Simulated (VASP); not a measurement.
# Pd (Fm-3m) in VASP: relaxation of cell and atoms with PBE

Aim: the relaxation of cell and atoms of Pd with PBE.

Everything below comes from runs of VASP 6.6.1. Logs are shortened: lines on timing, memory, paths and dates and some standing lists are left out, and cuts for length are marked.

## Step 1: The cell of the first run

Symmetry: Fm-3m, No. 225, cubic system. The conventional cell has a = 3.948 Å, b = 3.948 Å, c = 3.948 Å, α = 90.00°, β = 90.00°, γ = 90.00°. Within 3.7 Å of Pd (site symmetry m-3m) lie 12 Pd at 2.79 Å.

## Step 2: Relaxation of cell and atoms, PBE

Input file INCAR:

```
SYSTEM = Pd
  ALGO = Normal
  EDIFF = 1E-7
  EDIFFG = -0.002
  ENCUT = 500
  GGA = PE
  GGA_COMPAT = .FALSE.
  IBRION = 2
  ISIF = 3
  ISMEAR = 0
  LASPH = .TRUE.
  LCHARG = .FALSE.
  LREAL = .FALSE.
  LWAVE = .FALSE.
  NELM = 120
  NELMIN = 4
  NSW = 100
  PREC = Accurate
  SIGMA = 0.1
```

Input file KPOINTS:

```
k-points
0
G
  18 18 18
  0 0 0
```

Input file POSCAR:

```
Pd
1.0
    0.0000000000      1.9741749747      1.9741749747
    1.9741749747      0.0000000000      1.9741749747
    1.9741749747      1.9741749747      0.0000000000
Pd
1
Direct
    0.0000000000      0.0000000000      0.0000000000
```

Potentials or basis: VASP PAW PBE potentials, release 64 (Pd).

Started as:

```
$ cat potpaw_PBE.64/Pd/POTCAR > POTCAR
$ mpirun -np 1 vasp_std > vasp.out
```

OUTCAR:

```text
SYSTEM = Pd
   EDIFF = 1E-7
   EDIFFG = -0.002
   ENCUT = 500
   GGA = PE
   IBRION = 2
   ISIF = 3
   ISMEAR = 0
   LASPH = .TRUE.
   LREAL = .FALSE.
   NELM = 120
   NELMIN = 4
   NSW = 100
   PREC = Accurate

 ion  position               nearest neighbor table
   1  0.000  0.000  0.000-

  LATTYP: Found a face centered cubic cell.
 ALAT       =     3.9483499494

  Lattice vectors:

 A1 = (   0.0000000000,   1.9741749747,   1.9741749747)
 A2 = (   1.9741749747,   0.0000000000,   1.9741749747)
 A3 = (   1.9741749747,   1.9741749747,   0.0000000000)

Analysis of symmetry for initial positions (statically):
=====================================================================
 Subroutine PRICEL returns:
 Original cell was already a primitive cell.

 Routine SETGRP: Setting up the symmetry group for a
 face centered cubic supercell.

 Subroutine GETGRP returns: Found 48 space group operations
 (whereof 48 operations were pure point group operations)
 out of a pool of 48 trial point group operations.

The static configuration has the point symmetry O_h .

Analysis of symmetry for dynamics (positions and initial velocities):
=====================================================================
 Subroutine PRICEL returns:
 Original cell was already a primitive cell.

 Routine SETGRP: Setting up the symmetry group for a
 face centered cubic supercell.

 Subroutine GETGRP returns: Found 48 space group operations
 (whereof 48 operations were pure point group operations)
 out of a pool of 48 trial point group operations.

The dynamic configuration has the point symmetry O_h .

 Subroutine INISYM returns: Found 48 space group operations
 (whereof 48 operations are pure point group operations),
 and found     1 'primitive' translations

----------------------------------------------------------------------------------------

                                     Primitive cell

  volume of cell :      15.3882

  direct lattice vectors                    reciprocal lattice vectors
     0.000000000  1.974174975  1.974174975    -0.253270357  0.253270357  0.253270357
     1.974174975  0.000000000  1.974174975     0.253270357 -0.253270357  0.253270357
     1.974174975  1.974174975  0.000000000     0.253270357  0.253270357 -0.253270357

  length of vectors
     2.791905024  2.791905024  2.791905024     0.438677126  0.438677126  0.438677126

  position of ions in fractional coordinates (direct lattice)
     0.000000000  0.000000000  0.000000000

  ion indices of the primitive-cell ions
   primitive index   ion index
                 1           1

----------------------------------------------------------------------------------------

 KPOINTS: k-points

Automatic generation of k-mesh.
 Grid dimensions read from file:
 generate k-points for:   18   18   18

 Generating k-lattice:

  Cartesian coordinates                     Fractional coordinates (reciprocal lattice)
    -0.014070575  0.014070575  0.014070575     0.055555556  0.000000000  0.000000000
     0.014070575 -0.014070575  0.014070575     0.000000000  0.055555556  0.000000000
     0.014070575  0.014070575 -0.014070575     0.000000000  0.000000000  0.055555556

  Length of vectors
     0.024370951  0.024370951  0.024370951

  Shift w.r.t. Gamma in fractional coordinates (k-lattice)
     0.000000000  0.000000000  0.000000000

 Subroutine IBZKPT returns following result:
 ===========================================

 Found    195 irreducible k-points:

 Following reciprocal coordinates:
            Coordinates               Weight
  0.000000  0.000000  0.000000      1.000000
  0.055556  0.000000  0.000000      8.000000
  0.111111  0.000000  0.000000      8.000000
  0.166667  0.000000  0.000000      8.000000
  0.222222  0.000000  0.000000      8.000000
  0.277778  0.000000  0.000000      8.000000
[... 16 lines left out ...]
 -0.277778  0.055556  0.000000     24.000000
 -0.222222  0.055556  0.000000     24.000000
 [... further k-points ...]
   k-points           NKPTS =    195   k-points in BZ     NKDIM =    195   number of bands    NBANDS=      9
   number of dos      NEDOS =    301   number of ions     NIONS =      1
   total plane-waves  NPLWV =   8000
   dimension x,y,z NGX =    20 NGY =   20 NGZ =   20
   dimension x,y,z NGXF=    40 NGYF=   40 NGZF=   40
   ions per type =               1
   NGX,Y,Z   is equivalent  to a cutoff of  11.91, 11.91, 11.91 a.u.
   NGXF,Y,Z  is equivalent  to a cutoff of  23.82, 23.82, 23.82 a.u.
 SYSTEM =  Pd
   PREC   = accura    normal or accurate (medium, high low for compatibility)
   ISTART =      0    job   : 0-new  1-cont  2-samecut
   ICHARG =      2    charge: 1-file 2-atom 10-const
   ISPIN  =      1    spin polarized calculation?
   LNONCOLLINEAR =      F non collinear calculations
   LSORBIT =      F    spin-orbit coupling
   LASPH  =      T    aspherical Exc in radial PAW
   ENCUT  =  500.0 eV  36.75 Ry    6.06 a.u.   5.09  5.09  5.09*2*pi/ulx,y,z
   NELM   =    120;   NELMIN=  4; NELMDL= -5     # of ELM steps
   EDIFF  = 0.1E-06   stopping-criterion for ELM
   LREAL  =      F    real-space projection
   EDIFFG = -.2E-02   stopping-criterion for IOM
   NSW    =    100    number of steps for IOM
   IBRION =      2    ionic relax: 0-MD 1-quasi-New 2-CG
   NFREE  =      1    steps in history (QN), initial steepest desc. (CG)
   ISIF   =      3    stress and relaxation
   ISYM   =      2    0-nonsym 1-usesym 2-fastsym
   POTIM  = 0.5000    time-step for ionic-motion
   TEBEG  =    0.0;   TEEND  =   0.0 temperature during run
   PSTRESS=    0.0 pullay stress
   NELECT =      10.0000    total number of electrons
   NUPDOWN=      -1.0000    fix difference up-down
   EMIN   =  10.00;   EMAX   =-10.00  energy-range for DOS
   EFERMI =   0.00;   METHOD = LEGACY
   ISMEAR =     0;   SIGMA  =   0.10  broadening in eV -4-tet -1-fermi 0-gaus
   EFERMI_NEDOS =   21; number of points for ismear=-14 and -15
   IALGO  =     38    algorithm
   IMIX   =      4    mixing-type and parameters
     AMIX     =   0.40;   BMIX     =  1.00
     AMIX_MAG =   1.60;   BMIX_MAG =  1.00
  volume/ion in A,a.u.               =      15.39       103.84
  Fermi-wavevector in a.u.,A,eV,Ry     =   1.418010  2.679650 27.357934  2.010751
  Thomas-Fermi vector in A             =   2.539180
   LORBIT       =      0    0 simple, 1 ext, 2 COOP (PROOUT), +10 PAW based schemes
   GGA     = PE    functional components
   LHFCALC =     F    Hartree Fock is set to
   AEXX    =    0.0000 exact exchange contribution
   IVDW    =     0    specifies the selected vdW correction
   LEPSILON=     F    determine dielectric tensor
   LRPA    =     F    only Hartree local field effects (RPA)
 conjugate gradient relaxation of ions
 non-spin polarized calculation
 Gauss-broadening in eV      SIGMA  =   0.10
  energy-cutoff  :      500.00
  volume of cell :       15.39
 maximum number of plane-waves:       397
   NGX = 11   NGY = 11   NGZ = 11

--------------------------------------- Ionic step        1  -------------------------------------------

 number of electron      10.0000000 magnetization

 number of electron       9.9999995 magnetization

 Free energy of the ion-electron system (eV)
  ---------------------------------------------------
  ext. energy  EPLUGINS =         0.00000000
  ---------------------------------------------------
  free energy    TOTEN  =        -5.22565034 eV

  energy without entropy =       -5.21334838  energy(sigma->0) =       -5.21949936

------------------------ aborting loop because EDIFF is reached ----------------------------------------

  FORCE on cell =-STRESS in cart. coord.  units (eV):
  Direction    XX          YY          ZZ          XY          YZ          ZX
  --------------------------------------------------------------------------------------
  -------------------------------------------------------------------------------------
  Total       -0.0975770     -0.0975770     -0.0975770     -0.0000000     -0.0000000      0.0000000
  in kB      -10.1594683    -10.1594683    -10.1594683     -0.0000000     -0.0000000      0.0000000
  external PRESSURE =     -10.1594683 kB  Pullay stress =       0.0000000 kB

 VOLUME and BASIS-vectors are now :
 -----------------------------------------------------------------------------
  energy-cutoff  :      500.00
  volume of cell :       15.39
      direct lattice vectors                 reciprocal lattice vectors
     0.000000000  1.974174975  1.974174975    -0.253270357  0.253270357  0.253270357
     1.974174975  0.000000000  1.974174975     0.253270357 -0.253270357  0.253270357
     1.974174975  1.974174975  0.000000000     0.253270357  0.253270357 -0.253270357
[... 36 lines left out ...]
 POSITION                                       TOTAL-FORCE (eV/Angst)
 -----------------------------------------------------------------------------------
      0.00000      0.00000      0.00000         0.000000      0.000000      0.000000
 -----------------------------------------------------------------------------------
    total drift:                                0.000000     -0.000000      0.000000

  FREE ENERGIE OF THE ION-ELECTRON SYSTEM (eV)
  ---------------------------------------------------
  free  energy   TOTEN  =        -5.2254507012 eV

  energy  without entropy=       -5.2133646325  energy(sigma->0) =       -5.21940767

--------------------------------------- Ionic step        3  -------------------------------------------

 number of electron       9.9999995 magnetization

 Free energy of the ion-electron system (eV)
  ---------------------------------------------------
  ext. energy  EPLUGINS =         0.00000000
  ---------------------------------------------------
  free energy    TOTEN  =        -5.22595834 eV

  energy without entropy =       -5.21375207  energy(sigma->0) =       -5.21985520

 E-fermi :   9.1796     XC(G=0): -12.9607

 val. band max:        9.1782925416   @ k =  -0.4444   0.3889   0.1111
 cond. band min:       9.1856912322   @ k =  -0.3889   0.3889   0.0556
 fundamental gap:      0.0073986906
 Fermi energy:         9.1796163953

 k-point     1 :       0.0000    0.0000    0.0000
  band No.  band energies     occupation
      1       2.3219      2.00000
      2       6.5052      2.00000
      3       6.5052      2.00000
      4       6.5052      2.00000
      5       8.0232      2.00000
      6       8.0232      2.00000
      7      26.3541      0.00000
      8      30.9264      0.00000
      9      30.9264      0.00000

 k-point     2 :       0.0556    0.0000    0.0000
  band No.  band energies     occupation
      1       2.4309      2.00000
      2       6.4676      2.00000
      3       6.5424      2.00000
      4       6.5424      2.00000
      5       8.0056      2.00000
      6       8.0056      2.00000
      7      26.4621      0.00000
      8      30.1654      0.00000
      9      31.0443      0.00000
[... 253 lines left out ...]
 k-point    24 :      -0.2222    0.0556    0.0000
  band No.  band energies     occupation
      1       3.9950      2.00000
      2       6.2996      2.00000
      3       6.8142      2.00000
      4       6.8455      2.00000
      5       7.9147      2.00000
      6       8.4097      2.00000
      7      23.8134      0.00000
      8      27.2960      0.00000
      9      30.9610      0.00000

 [... further k-points ...]

------------------------ aborting loop because EDIFF is reached ----------------------------------------

  FORCE on cell =-STRESS in cart. coord.  units (eV):
  Direction    XX          YY          ZZ          XY          YZ          ZX
  --------------------------------------------------------------------------------------
  -------------------------------------------------------------------------------------
  Total        0.0012264      0.0012264      0.0012264     -0.0000000      0.0000000     -0.0000000
  in kB        0.1284927      0.1284927      0.1284927     -0.0000000      0.0000000     -0.0000000
  external PRESSURE =       0.1284927 kB  Pullay stress =       0.0000000 kB

 VOLUME and BASIS-vectors are now :
 -----------------------------------------------------------------------------
  energy-cutoff  :      500.00
  volume of cell :       15.29
      direct lattice vectors                 reciprocal lattice vectors
    -0.000000000  1.970064980  1.970064980    -0.253798735  0.253798735  0.253798735
     1.970064980 -0.000000000  1.970064980     0.253798735 -0.253798735  0.253798735
     1.970064980  1.970064980  0.000000000     0.253798735  0.253798735 -0.253798735

 POSITION                                       TOTAL-FORCE (eV/Angst)
 -----------------------------------------------------------------------------------
      0.00000      0.00000      0.00000        -0.000000      0.000000     -0.000000
 -----------------------------------------------------------------------------------
    total drift:                                0.000000      0.000000      0.000000

  FREE ENERGIE OF THE ION-ELECTRON SYSTEM (eV)
  ---------------------------------------------------
  free  energy   TOTEN  =        -5.2259583392 eV

  energy  without entropy=       -5.2137520695  energy(sigma->0) =       -5.21985520

 reached required accuracy - stopping structural energy minimisation
```

Wall time 44 s (1 thread of Intel Xeon (Emerald Rapids), shared host); peak memory 0.15 GiB.

Results:

```yaml
Free_energy: -5.2260 eV
Relaxed_volume: 15.29 Å³/atom
Relaxed_cell: a = 2.786 Å, b = 2.786 Å, c = 2.786 Å, α = 60.00°, β = 60.00°, γ = 60.00°
Space_group_after_relaxing_to_0.1_Å: Fm-3m (No. 225)
Energy_gained_by_relaxing: 0.3 meV/atom
Ionic_steps: 3
Pressure_after_relaxing: 0.0 GPa
Band_gap_on_the_k_mesh: zero (bands 5 and 6 overlap by 1.49 eV)
```

Step by step:
```tsv
step	energy change (eV)	largest force (eV/Å)	pressure (GPa)	volume (Å³)
1	0.0000	0.0000	-1.02	15.39
2	0.0002	0.0000	1.37	15.17
3	-0.0003	0.0000	0.01	15.29
```

Final structure:
```cif
data_structure
_symmetry_space_group_name_H-M 'P 1'
_symmetry_Int_Tables_number 1
_cell_length_a 2.7861
_cell_length_b 2.7861
_cell_length_c 2.7861
_cell_angle_alpha 60.000
_cell_angle_beta 60.000
_cell_angle_gamma 60.000
_cell_volume 15.29
loop_
_atom_site_label
_atom_site_type_symbol
_atom_site_fract_x
_atom_site_fract_y
_atom_site_fract_z
_atom_site_occupancy
Pd1 Pd 0.00000 0.00000 0.00000 1
```
